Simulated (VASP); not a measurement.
Write the native input for VASP 6.6.1 that does the following.

```yaml
Task: single point
Functional: PBE
Potentials_or_basis: VASP PAW PBE potentials, release 64 (Ti_sv, O)
Cutoff: 520 eV
k_mesh: 2 × 2 × 1, shifted
Occupations: fermi-dirac, width 0.0517 eV
Spin: no spin polarisation
Hubbard_terms: Ti d U = 4.0 eV
Dipole_correction: no
Further_INCAR_settings: ALGO = Normal; EDIFF = 1e-06; NBANDS = 87
```

The structure of TiO2 lies in POSCAR:

```
TiO2
1.0
    2.9010467779     -5.0247604144      0.0000000000
    0.0000000000      0.0000000000     -6.3765030174
    8.7031403336      5.0247604145      0.0000000000
Ti O
6 12
Direct
    0.2580154408      0.6613723837      0.2547856351
    0.7584253108      0.6729842342      0.7479276958
    0.0041986581      0.3276967006      0.5125401091
    0.5034063817      0.3385579830      0.0064226861
    0.7742831578      0.9920443827      0.2497914841
    0.2567859721      1.0036051081      0.7578838937
    1.0039971520      0.8098330677      0.2225537246
    0.4934129153      0.8240181155      0.7148033714
    0.1782359242      0.4532067172      0.3793744694
    0.6786152889      0.4914791056      0.8877981977
    0.8267905704      0.1488881911      0.4126026632
    0.3150745629      0.1860064987      0.8886770359
    0.7022135506      0.1555534432      0.1017580560
    0.1943482828      0.1712805588      0.6065993812
    0.3431426499      0.5134936800      0.1027652189
    0.8705932535      0.5256321515      0.6101304867
    0.4871276654      0.8444576887      0.2814358682
    0.9915940403      0.8514235758      0.7832961487
```

This cell differs from its parent crystal: dynamics (nvt langevin) at 600 K, volume x 1.01, from the last frame before.

The input as run:

INCAR

```
  PREC = Accurate
  ENCUT = 520
  EDIFF = 1E-6
  ISMEAR = -1
  SIGMA = 0.0517
  LREAL = False
  LASPH = True
  NELM = 200
  ALGO = Normal
  ISIF = 2
  LWAVE = False
  LCHARG = False
  LMAXMIX = 4
  LDAU = True
  LDAUTYPE = 2
  LDAUL = 2 -1
  LDAUU = 4 0
  LDAUJ = 0 0
  LDAUPRINT = 1
  GGA = PE
  NBANDS = 87
  GGA_COMPAT = False
```

KPOINTS

```
Automatic mesh
0
Gamma
  2 2 1
  0.5 0.5 0
```

Potentials or basis: VASP PAW PBE potentials, release 64 (Ti_sv, O).

The run is started by

```sh
$ cat potpaw_PBE.64/Ti_sv/POTCAR potpaw_PBE.64/O/POTCAR > POTCAR
$ mpirun -np 1 vasp_std > vasp.out
```

Results of the run:

```
Pressure               : 2.5 GPa
Largest force          : 3.382 eV/Å
Band gap on the k mesh : 3.71 eV
```

Caveat: the k points lie up to 0.63 Å⁻¹ apart; the atoms stand as in a frame of molecular dynamics; a shifted mesh leaves out Γ, where band edges can lie; forces of over 1 eV/Å act on the atoms, so gaps and moduli don't describe the material at rest.

It took 5.5 min on 1 thread of Oxide Virtual Turin-like Processor (shared host), peak memory 0.38 GiB.
